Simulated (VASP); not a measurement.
# AlN in VASP: notebook, part 2 of 2

VASP 6.6.1. The steps go on from the part before.

### Step 6. Single point, LDA

This run uses another cell than the first one.

The input, INCAR:

```
ALGO     = Normal         # electronic algorithm
DIPOL    = 0.5 0.5 0.500
EDIFF    = 1E-6           # SCF threshold, eV
ENCUT    = 520            # plane-wave cutoff, eV
GGA_COMPAT= False        
IDIPOL   = 3            
ISIF     = 2              # what is computed and relaxed
ISMEAR   = 0              # smearing method
LASPH    = True           # aspherical terms in the spheres
LCHARG   = False          # write CHGCAR
LDIPOL   = True         
LREAL    = False          # projectors in reciprocal space
LWAVE    = False          # write WAVECAR
NBANDS   = 11             # bands
NELM     = 120            # most SCF steps
NELMDL   = -8           
PREC     = Accurate       # precision mode
SIGMA    = 0.02           # smearing width, eV
```

The input, KPOINTS:

```
k-points
0
Gamma
  9 9 1
```

The input, POSCAR:

```
AlN
1.0
    3.1950000000      0.0000000000      0.0000000000
   -1.5975000000      2.7669511651      0.0000000000
    0.0000000000      0.0000000000     28.0000000000
Al N
1 1
Direct
    0.3333333333      0.6666666667      0.5101964286
    0.6666666667      0.3333333333      0.4898035714
```

Potentials or basis: VASP PAW LDA potentials, release 64 (Al, N).

Command:

```bash
$ cat potpaw_LDA.64/Al/POTCAR potpaw_LDA.64/N/POTCAR > POTCAR
$ mpirun -np 1 vasp_std > vasp.out
```

OUTCAR:

```text
EDIFF = 1E-6
   ENCUT = 520
   ISIF = 2
   ISMEAR = 0
   LASPH = True
   LREAL = False
   NELM = 120
   NELMDL = -8
   PREC = Accurate

 ion  position               nearest neighbor table
   1  0.333  0.667  0.510-   2 1.93   2 1.93   2 1.93
   2  0.667  0.333  0.490-   1 1.93   1 1.93   1 1.93

  LATTYP: Found a hexagonal cell.
 ALAT       =     3.1950000000
 C/A-ratio  =     8.7636932707

  Lattice vectors:

 A1 = (   3.1950000000,   0.0000000000,   0.0000000000)
 A2 = (  -1.5975000000,   2.7669511651,   0.0000000000)
 A3 = (   0.0000000000,   0.0000000000,  28.0000000000)

Analysis of symmetry for initial positions (statically):
=====================================================================
 Subroutine PRICEL returns:
 Original cell was already a primitive cell.

 Routine SETGRP: Setting up the symmetry group for a
 hexagonal supercell.

 Subroutine GETGRP returns: Found  6 space group operations
 (whereof  6 operations were pure point group operations)
 out of a pool of 24 trial point group operations.

The static configuration has the point symmetry C_3v.

[... 165 lines left out ...]
      7      -0.2092      0.00000
      8       0.6358      0.00000
      9       1.6101      0.00000
     10       2.4325      0.00000
     11       2.6968      0.00000
[... 141 lines left out ...]
 k-point    12 :       0.3333    0.3333    0.0000
  band No.  band energies     occupation
      1     -16.4637      2.00000
      2      -8.3515      2.00000
      3      -7.9253      2.00000
      4      -4.9992      2.00000
      5      -1.1982      0.00000
      6       0.5820      0.00000
      7       2.8135      0.00000
      8       5.0852      0.00000
      9       5.4540      0.00000
     10       5.5853      0.00000
     11       5.9341      0.00000

------------------------ aborting loop because EDIFF is reached ----------------------------------------

 vacuum level on the upper side and lower side of the slab       (xc-potential included)        -1.630         1.612

  FORCE on cell =-STRESS in cart. coord.  units (eV):
  Direction    XX          YY          ZZ          XY          YZ          ZX
  --------------------------------------------------------------------------------------
  -------------------------------------------------------------------------------------
  Total       -3.8552862     -3.8552862     -2.1708325     -0.0000000      0.0000000     -0.0000000
  in kB      -24.9538072    -24.9538072    -14.0509766     -0.0000000      0.0000000     -0.0000000
  external PRESSURE =     -21.3195303 kB  Pullay stress =       0.0000000 kB

 VOLUME and BASIS-vectors are now :
 -----------------------------------------------------------------------------
  energy-cutoff  :      520.00
  volume of cell :      247.53
      direct lattice vectors                 reciprocal lattice vectors
     3.195000000  0.000000000  0.000000000     0.312989045  0.180704310  0.000000000
    -1.597500000  2.766951165  0.000000000     0.000000000  0.361408619  0.000000000
     0.000000000  0.000000000 28.000000000     0.000000000  0.000000000  0.035714286

 POSITION                                       TOTAL-FORCE (eV/Angst)
 -----------------------------------------------------------------------------------
     -0.00000      1.84463     14.28550        -0.000000     -0.000000     -3.795793
      1.59750      0.92232     13.71450         0.000000      0.000000      3.795793
 -----------------------------------------------------------------------------------
    total drift:                               -0.000000      0.000000      0.000239

  FREE ENERGIE OF THE ION-ELECTRON SYSTEM (eV)
  ---------------------------------------------------
  free  energy   TOTEN  =       -13.9182908423 eV

  energy  without entropy=      -13.9182908423  energy(sigma->0) =      -13.91829084

 vacuum level on the upper side and lower side of the slab        -0.640         2.666
```

OSZICAR:

```text
N       E                     dE             d eps       ncg     rms          rms(c)
DAV:   1     0.585521355790E+02    0.58552E+02   -0.24663E+03   264   0.468E+02
DAV:   2    -0.687157240829E+01   -0.65424E+02   -0.58716E+02   400   0.912E+01
DAV:   3    -0.172678962122E+02   -0.10396E+02   -0.10375E+02   335   0.526E+01
[... 18 lines left out ...]
DAV:  22    -0.139182784355E+02   -0.39827E-04   -0.33937E-06   304   0.586E-03    0.225E-03
DAV:  23    -0.139182835931E+02   -0.51576E-05   -0.68071E-07   337   0.335E-03    0.727E-04
DAV:  24    -0.139182884019E+02   -0.48088E-05   -0.72363E-08   305   0.118E-03    0.222E-04
DAV:  25    -0.139182901133E+02   -0.17114E-05   -0.24690E-08   314   0.621E-04    0.321E-04
DAV:  26    -0.139182908423E+02   -0.72899E-06   -0.13110E-08   317   0.341E-04
   1 F= -.13918291E+02 E0= -.13918291E+02  d E =-.935835E-30
```

stdout:

```text
POSCAR found type information on POSCAR AlN
 POSCAR found :  2 types and       2 ions
 scaLAPACK will be used
 LDA part: xc-table for (Slater(with rela. corr.)+CA(PZ))
 , standard interpolation
 POSCAR, INCAR and KPOINTS ok, starting setup
 FFT: planning ... GRIDC
 FFT: planning ... GRID_SOFT
 FFT: planning ... GRID
 WAVECAR not read
 entering main loop
```

Run time: 40 s. Hardware: 1 thread of Intel Xeon (Emerald Rapids), shared host; peak memory 0.26 GiB.

Results:

```yaml
Free_energy: -13.9183 eV
Largest_force: 3.796 eV/Å
Band_gap_on_the_k_mesh: 1.65 eV (least direct gap 1.66 eV)
```

Forces in eV/Å, atoms in the order of the input:
```
Al   0.000  0.000 -3.796
N    0.000  0.000  3.796
```

### Step 7. Summary

| cell | gap on the mesh (eV) | largest force (eV/Å) |
| --- | --- | --- |
| a = 3.046, b = 3.046, c = 28.000 Å, angles 90.0, 90.0, 120.0°, 2 atoms, atomic positions A | none | 5.52 |
| a = 2.897, b = 2.897, c = 28.000 Å, angles 90.0, 90.0, 120.0°, 2 atoms, atomic positions B | 0.97 | 2.79 |
| a = 3.245, b = 3.245, c = 28.000 Å, angles 90.0, 90.0, 120.0°, 2 atoms, atomic positions C | 2.40 | 0.98 |
| a = 3.096, b = 3.096, c = 28.000 Å, angles 90.0, 90.0, 120.0°, 2 atoms, atomic positions D | none | 5.93 |
| a = 3.195, b = 3.195, c = 28.000 Å, angles 90.0, 90.0, 120.0°, 2 atoms, atomic positions B | 1.65 | 3.80 |

Alike in all rows: task single point; level LDA; potentials or basis VASP PAW LDA potentials, release 64 (Al, N); no spin polarisation; k mesh 9 × 9 × 1; cutoff (eV) 520; smearing gaussian 0.02 eV.

Total energies depend on the potentials used, so only differences within one code and one set of settings carry meaning.
